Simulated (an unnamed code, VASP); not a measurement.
**Two plane-wave programs on GaSb**

Contents of INCAR:

```
PREC = Accurate ; ENCUT = 500
EDIFF = 1E-6 ; ISMEAR = 0
SIGMA = 0.15 ; LREAL = F
LASPH = T ; NELM = 120
ALGO = Normal ; ISIF = 2
LWAVE = F ; LCHARG = T
GGA = PE ; LELF = T
LVHAR = T ; NBANDS = 16
GGA_COMPAT = F
```

File KPOINTS:

```
regular mesh
0
Gamma
  12 12 12
```

Contents of POSCAR:

```
GaSb
1.0
    0.0000000000      2.7653703121      3.2780513251
    3.2780513251      0.0000000000      3.2780513251
    3.2780513251      2.7653703121      0.0000000000
Ga Sb
1 1
Direct
    0.0000000000      0.0000000000      0.0000000000
    0.7500000000      0.7500000000      0.7500000000
```

Input for the unnamed code:

```yaml
crystal:
  lattice:
    - [0.0, 2.7653703121, 3.2780513251]
    - [3.2780513251, 0.0, 3.2780513251]
    - [3.2780513251, 2.7653703121, 0.0]
  atoms:
    - { symbol: Ga, position: [0.0, 0.0, 0.0] }
    - { symbol: Sb, position: [0.75, 0.75, 0.75] }
basis:
  ecutwfc: 420
kpoints:
  mp_grid: { grid: [12, 12, 12] }
hamiltonian:
  xc: pbe
  pseudopotentials: { kind: paw, paw: { folder: soft_1 } }
scf:
  occupations: { method: gaussian, width: 0.15 }
output:
  forces: true
  stress: true
  eigenvalues: true
```

Change from the starting cell: strain +e along x and -e along y +0.0000, strain +e along z and -e/2 along x and y -0.1100.

Alike in both runs: task single point; functional PBE; k mesh 12 × 12 × 12; occupations gaussian, width 0.15 eV; no spin polarisation.

|  | VASP | unnamed code |
| --- | --- | --- |
| version | VASP 6.6.1 | unnamed code |
| potentials or method | VASP PAW PBE potentials, release 64 (Ga_d, Sb) | scalar-relativistic, plane waves, PAW |
| plane-wave cutoff (eV) | 500 | 420 |
| valence electrons in the cell | 18 | 28 |

|  | VASP | unnamed code | unnamed code less VASP |
| --- | --- | --- | --- |
| gap on the k mesh at the Fermi level (eV) | none | none | - |
| pressure (GPa) | 0.2 | 0.2 | -0.04 |
| traceless stress, the component that is largest in VASP (GPa) | 3.15 | 3.16 | +0.016 |

A gap of «none» marks a metal or a gap that the smearing closes. With one functional, cell and mesh, what is left measures potentials, basis and numerics. VASP's potentials hold 18 valence electrons a cell and the unnamed code's 28, so a difference there can come from the potentials and not from the codes.

Spin-orbit coupling is off throughout.

Cost of the runs:

- unnamed code: 7.3 s of wall time on 1 thread of an Intel Xeon 6975P-C (Granite Rapids), started by `dft run input.yaml --threads 1 --pin off --max-ram 2048MiB --backend cpu --events-out ev --progress --plain --runs-dir out`.

Each time is that of a single run on a shared host, so it is rough. A run may also have computed things that aren't shown. The unnamed code was a development build.
